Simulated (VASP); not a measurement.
# WS3 (P-6) in VASP: single point with PBE

Aim: the single point of WS3 with PBE.

Everything below comes from runs of VASP 6.6.1. Logs are shortened: lines on timing, memory, paths and dates and some standing lists are left out, and cuts for length are marked.

## Step 1: The cell of the first run

The structure is hexagonal, space group P-6 (No. 174). Conventional cell: a = 6.039 Å, b = 6.039 Å, c = 8.931 Å, α = 90.00°, β = 90.00°, γ = 120.00°. W (site symmetry 3) has 3 S at 2.16 Å and 1 W at 2.84 Å within 2.9 Å. S (site symmetry 1) has 1 W at 2.16 Å within 2.9 Å.

The cell was generated, and may not be a known phase.

## Step 2: Single point, PBE

The input, INCAR:

```
  ALGO = Normal
  EDIFF = 1E-6
  ENCUT = 500
  GGA = PE
  GGA_COMPAT = False
  ISIF = 2
  ISMEAR = 0
  LASPH = True
  LCHARG = False
  LREAL = False
  LWAVE = False
  NBANDS = 42
  NELM = 120
  PREC = Accurate
  SIGMA = 0.15
```

The input, KPOINTS:

```
k-points
0
Gamma
  3 3 2
```

The input, POSCAR:

```
WS3
1.0
    6.0387502060      0.0000000000      0.0000000000
   -3.0193751030      5.2297110855      0.0000000000
    0.0000000000      0.0000000000      8.9310411011
W S
2 6
Direct
    0.3333333333      0.6666666667      0.8410771369
    0.3333333333      0.6666666667      0.1589228631
    0.9930198883      0.3280150237      0.7631511564
    0.6719849763      0.6650048646      0.7631511564
    0.3349951354      0.0069801117      0.7631511564
    0.9930198883      0.3280150237      0.2368488436
    0.6719849763      0.6650048646      0.2368488436
    0.3349951354      0.0069801117      0.2368488436
```

Potentials or basis: VASP PAW PBE potentials, release 64 (W_sv, S).

The run is started by

```bash
$ cat potpaw_PBE.64/W_sv/POTCAR potpaw_PBE.64/S/POTCAR > POTCAR
$ mpirun -np 1 vasp_std > vasp.out
```

OUTCAR:

```text
EDIFF = 1E-6
   ENCUT = 500
   GGA = PE
   ISIF = 2
   ISMEAR = 0
   LASPH = True
   LREAL = False
   NELM = 120
   PREC = Accurate

 ion  position               nearest neighbor table
   1  0.333  0.667  0.841-   5 2.16   3 2.16   4 2.16   2 2.84
   2  0.333  0.667  0.159-   8 2.16   6 2.16   7 2.16   1 2.84
   3  0.993  0.328  0.763-   1 2.16
   4  0.672  0.665  0.763-   1 2.16
   5  0.335  0.007  0.763-   1 2.16
   6  0.993  0.328  0.237-   2 2.16
   7  0.672  0.665  0.237-   2 2.16
   8  0.335  0.007  0.237-   2 2.16

  LATTYP: Found a hexagonal cell.
 ALAT       =     6.0387502060
 C/A-ratio  =     1.4789552137

  Lattice vectors:

 A1 = (   6.0387502060,   0.0000000000,   0.0000000000)
 A2 = (  -3.0193751030,   5.2297110855,   0.0000000000)
 A3 = (   0.0000000000,   0.0000000000,   8.9310411011)

Analysis of symmetry for initial positions (statically):
=====================================================================
 Subroutine PRICEL returns:
 Original cell was already a primitive cell.

 Routine SETGRP: Setting up the symmetry group for a
 hexagonal supercell.

 Subroutine GETGRP returns: Found  6 space group operations
 (whereof  6 operations were pure point group operations)
 out of a pool of 24 trial point group operations.

The static configuration has the point symmetry C_3h.

Analysis of symmetry for dynamics (positions and initial velocities):
=====================================================================
 Subroutine PRICEL returns:
 Original cell was already a primitive cell.

 Routine SETGRP: Setting up the symmetry group for a
 hexagonal supercell.

 Subroutine GETGRP returns: Found  6 space group operations
 (whereof  6 operations were pure point group operations)
 out of a pool of 24 trial point group operations.

The dynamic configuration has the point symmetry C_3h.

 Subroutine INISYM returns: Found  6 space group operations
 (whereof  6 operations are pure point group operations),
 and found     1 'primitive' translations

----------------------------------------------------------------------------------------

                                     Primitive cell

  volume of cell :     282.0505

  direct lattice vectors                    reciprocal lattice vectors
     6.038750206  0.000000000  0.000000000     0.165597179  0.095607576  0.000000000
    -3.019375103  5.229711085  0.000000000     0.000000000  0.191215152  0.000000000
     0.000000000  0.000000000  8.931041101     0.000000000  0.000000000  0.111969029

  length of vectors
     6.038750206  6.038750206  8.931041101     0.191215152  0.191215152  0.111969029

  position of ions in fractional coordinates (direct lattice)
     0.333333333  0.666666667  0.841077137
     0.333333333  0.666666667  0.158922863
     0.993019888  0.328015024  0.763151156
     0.671984976  0.665004865  0.763151156
     0.334995135  0.006980112  0.763151156
     0.993019888  0.328015024  0.236848844
     0.671984976  0.665004865  0.236848844
     0.334995135  0.006980112  0.236848844

  ion indices of the primitive-cell ions
   primitive index   ion index
                 1           1
                 2           2
                 3           3
                 4           4
                 5           5
                 6           6
                 7           7
                 8           8

----------------------------------------------------------------------------------------

 KPOINTS: k-points

Automatic generation of k-mesh.
 Grid dimensions read from file:
 generate k-points for:    3    3    2

 Generating k-lattice:

  Cartesian coordinates                     Fractional coordinates (reciprocal lattice)
     0.055199060  0.031869192  0.000000000     0.333333333  0.000000000  0.000000000
     0.000000000  0.063738384  0.000000000     0.000000000  0.333333333  0.000000000
     0.000000000  0.000000000  0.055984514     0.000000000  0.000000000  0.500000000

  Length of vectors
     0.063738384  0.063738384  0.055984514

  Shift w.r.t. Gamma in fractional coordinates (k-lattice)
     0.000000000  0.000000000  0.000000000

 Subroutine IBZKPT returns following result:
 ===========================================

 Found      6 irreducible k-points:

 Following reciprocal coordinates:
            Coordinates               Weight
  0.000000  0.000000  0.000000      1.000000
  0.333333  0.000000  0.000000      6.000000
  0.333333  0.333333  0.000000      2.000000
  0.000000  0.000000  0.500000      1.000000
  0.333333  0.000000  0.500000      6.000000
  0.333333  0.333333  0.500000      2.000000
   k-points           NKPTS =      6   k-points in BZ     NKDIM =      6   number of bands    NBANDS=     42
   number of dos      NEDOS =    301   number of ions     NIONS =      8
   total plane-waves  NPLWV = 161280
   dimension x,y,z NGX =    48 NGY =   48 NGZ =   70
   dimension x,y,z NGXF=    96 NGYF=   96 NGZF=  140
   ions per type =               2   6
   NGX,Y,Z   is equivalent  to a cutoff of  13.21, 13.21, 13.03 a.u.
   NGXF,Y,Z  is equivalent  to a cutoff of  26.43, 26.43, 26.06 a.u.
 SYSTEM =  unknown system
   PREC   = accura    normal or accurate (medium, high low for compatibility)
   ISTART =      0    job   : 0-new  1-cont  2-samecut
   ICHARG =      2    charge: 1-file 2-atom 10-const
   ISPIN  =      1    spin polarized calculation?
   LNONCOLLINEAR =      F non collinear calculations
   LSORBIT =      F    spin-orbit coupling
   LASPH  =      T    aspherical Exc in radial PAW
   ENCUT  =  500.0 eV  36.75 Ry    6.06 a.u.  11.01 11.01 16.28*2*pi/ulx,y,z
   NELM   =    120;   NELMIN=  2; NELMDL= -5     # of ELM steps
   EDIFF  = 0.1E-05   stopping-criterion for ELM
   LREAL  =      F    real-space projection
   EDIFFG = 0.1E-04   stopping-criterion for IOM
   NSW    =      0    number of steps for IOM
   IBRION =     -1    ionic relax: 0-MD 1-quasi-New 2-CG
   NFREE  =      0    steps in history (QN), initial steepest desc. (CG)
   ISIF   =      2    stress and relaxation
   ISYM   =      2    0-nonsym 1-usesym 2-fastsym
   POTIM  = 0.5000    time-step for ionic-motion
   TEBEG  =    0.0;   TEEND  =   0.0 temperature during run
   PSTRESS=    0.0 pullay stress
   NELECT =      64.0000    total number of electrons
   NUPDOWN=      -1.0000    fix difference up-down
   EMIN   =  10.00;   EMAX   =-10.00  energy-range for DOS
   EFERMI =   0.00;   METHOD = LEGACY
   ISMEAR =     0;   SIGMA  =   0.15  broadening in eV -4-tet -1-fermi 0-gaus
   EFERMI_NEDOS =   21; number of points for ismear=-14 and -15
   IALGO  =     38    algorithm
   IMIX   =      4    mixing-type and parameters
     AMIX     =   0.40;   BMIX     =  1.00
     AMIX_MAG =   1.60;   BMIX_MAG =  1.00
  volume/ion in A,a.u.               =      35.26       237.92
  Fermi-wavevector in a.u.,A,eV,Ry     =   0.998526  1.886940 13.565735  0.997053
  Thomas-Fermi vector in A             =   2.130755
   LORBIT       =      0    0 simple, 1 ext, 2 COOP (PROOUT), +10 PAW based schemes
   GGA     = PE    functional components
   LHFCALC =     F    Hartree Fock is set to
   AEXX    =    0.0000 exact exchange contribution
   IVDW    =     0    specifies the selected vdW correction
   LEPSILON=     F    determine dielectric tensor
   LRPA    =     F    only Hartree local field effects (RPA)
 non-spin polarized calculation
 Gauss-broadening in eV      SIGMA  =   0.15
  energy-cutoff  :      500.00
  volume of cell :      282.05
 maximum number of plane-waves:      7194
 NGX is ok and might be reduce to    48

 number of electron      63.9999991 magnetization

 Free energy of the ion-electron system (eV)
  ---------------------------------------------------
  ext. energy  EPLUGINS =         0.00000000
  ---------------------------------------------------
  free energy    TOTEN  =       -49.18361412 eV

  energy without entropy =      -49.07499393  energy(sigma->0) =      -49.12930403

 E-fermi :  -0.4031     XC(G=0):  -7.2954

 val. band max:       -0.4929095625   @ k =   0.3333   0.0000   0.5000
 cond. band min:      -0.3987965480   @ k =   0.3333   0.0000   0.5000
 fundamental gap:      0.0941130145
 Fermi energy:        -0.4030804644

 k-point     1 :       0.0000    0.0000    0.0000
  band No.  band energies     occupation
      1     -73.6414      2.00000
      2     -73.6233      2.00000
      3     -38.0034      2.00000
      4     -38.0034      2.00000
      5     -37.9732      2.00000
      6     -37.9732      2.00000
[... 34 lines left out ...]
     41       4.4042      0.00000
     42       4.4918      0.00000

 k-point     2 :       0.3333    0.0000    0.0000
  band No.  band energies     occupation
      1     -73.6414      2.00000
      2     -73.6233      2.00000
      3     -38.0035      2.00000
      4     -38.0035      2.00000
      5     -37.9732      2.00000
      6     -37.9732      2.00000
[... 34 lines left out ...]
     41       4.0130      0.00000
     42       4.2653      0.00000

 k-point     3 :       0.3333    0.3333    0.0000
  band No.  band energies     occupation
      1     -73.6414      2.00000
      2     -73.6233      2.00000
      3     -38.0035      2.00000
      4     -38.0035      2.00000
      5     -37.9733      2.00000
      6     -37.9733      2.00000
[... 34 lines left out ...]
     41       4.2954      0.00000
     42       4.3016      0.00000

 k-point     4 :       0.0000    0.0000    0.5000
  band No.  band energies     occupation
      1     -73.6414      2.00000
      2     -73.6233      2.00000
      3     -38.0034      2.00000
      4     -38.0034      2.00000
      5     -37.9732      2.00000
      6     -37.9732      2.00000
[... 34 lines left out ...]
     41       4.4822      0.00000
     42       4.4823      0.00000

 k-point     5 :       0.3333    0.0000    0.5000
  band No.  band energies     occupation
      1     -73.6414      2.00000
      2     -73.6233      2.00000
      3     -38.0035      2.00000
      4     -38.0035      2.00000
      5     -37.9732      2.00000
      6     -37.9732      2.00000
[... 34 lines left out ...]
     41       3.9830      0.00000
     42       4.2301      0.00000

 k-point     6 :       0.3333    0.3333    0.5000
  band No.  band energies     occupation
      1     -73.6414      2.00000
      2     -73.6233      2.00000
      3     -38.0035      2.00000
      4     -38.0035      2.00000
      5     -37.9732      2.00000
      6     -37.9732      2.00000
[... 34 lines left out ...]
     41       4.2630      0.00000
     42       4.2693      0.00000

------------------------ aborting loop because EDIFF is reached ----------------------------------------

  FORCE on cell =-STRESS in cart. coord.  units (eV):
  Direction    XX          YY          ZZ          XY          YZ          ZX
  --------------------------------------------------------------------------------------
  -------------------------------------------------------------------------------------
  Total        0.5907768      0.5907768     -0.2251507     -0.0000000     -0.0000000      0.0000000
  in kB        3.3558860      3.3558860     -1.2789602     -0.0000002     -0.0000000      0.0000000
  external PRESSURE =       1.8109373 kB  Pullay stress =       0.0000000 kB

 VOLUME and BASIS-vectors are now :
 -----------------------------------------------------------------------------
  energy-cutoff  :      500.00
  volume of cell :      282.05
      direct lattice vectors                 reciprocal lattice vectors
     6.038750206  0.000000000  0.000000000     0.165597179  0.095607576  0.000000000
    -3.019375103  5.229711085  0.000000000     0.000000000  0.191215152  0.000000000
     0.000000000  0.000000000  8.931041101     0.000000000  0.000000000  0.111969029

 POSITION                                       TOTAL-FORCE (eV/Angst)
 -----------------------------------------------------------------------------------
     -0.00000      3.48647      7.51169        -0.000000      0.000000     -0.021751
     -0.00000      3.48647      1.41935         0.000000      0.000000      0.021751
      5.00620      1.71542      6.81573         0.017602      0.013538      0.006293
      2.05005      3.47778      6.81573        -0.020525      0.008475      0.006293
      2.00188      0.03650      6.81573         0.002923     -0.022012      0.006293
      5.00620      1.71542      2.11531         0.017602      0.013538     -0.006293
      2.05005      3.47778      2.11531        -0.020525      0.008475     -0.006293
      2.00188      0.03650      2.11531         0.002923     -0.022012     -0.006293
 -----------------------------------------------------------------------------------
    total drift:                                0.000000     -0.000003      0.000000

  FREE ENERGIE OF THE ION-ELECTRON SYSTEM (eV)
  ---------------------------------------------------
  free  energy   TOTEN  =       -49.1836141202 eV

  energy  without entropy=      -49.0749939341  energy(sigma->0) =      -49.12930403
```

Run time: 2.1 min. Hardware: 1 thread of Intel Xeon 8481C, shared host; peak memory 0.41 GiB.

What came out:

| Property | Result |
| --- | --- |
| Free energy | -49.1836 eV |
| Pressure | 0.2 GPa |
| Largest force | 0.023 eV/Å |
| Band gap on the k mesh | zero (bands 32 and 33 overlap by 0.63 eV) |

Forces in eV/Å, atoms in the order of the input:
```
W    0.000  0.000 -0.022
W    0.000  0.000  0.022
S    0.018  0.014  0.006
S   -0.021  0.008  0.006
S    0.003 -0.022  0.006
S    0.018  0.014 -0.006
S   -0.021  0.008 -0.006
S    0.003 -0.022 -0.006
```

Stress tensor (GPa, compression positive):
```
 0.34  0.00  0.00
 0.00  0.34  0.00
 0.00  0.00 -0.13
```

Caveat: the k points lie up to 0.40 Å⁻¹ apart, too coarse for converged energies and pressures of a metal; spin-orbit coupling is left out, which moves the levels of the heavy elements; this functional lacks dispersion, which binds layers or chains, so the pressure and a relaxed spacing across them are unreliable.

The gap in the log of VASP goes by the Fermi energy; the results here count the filled bands.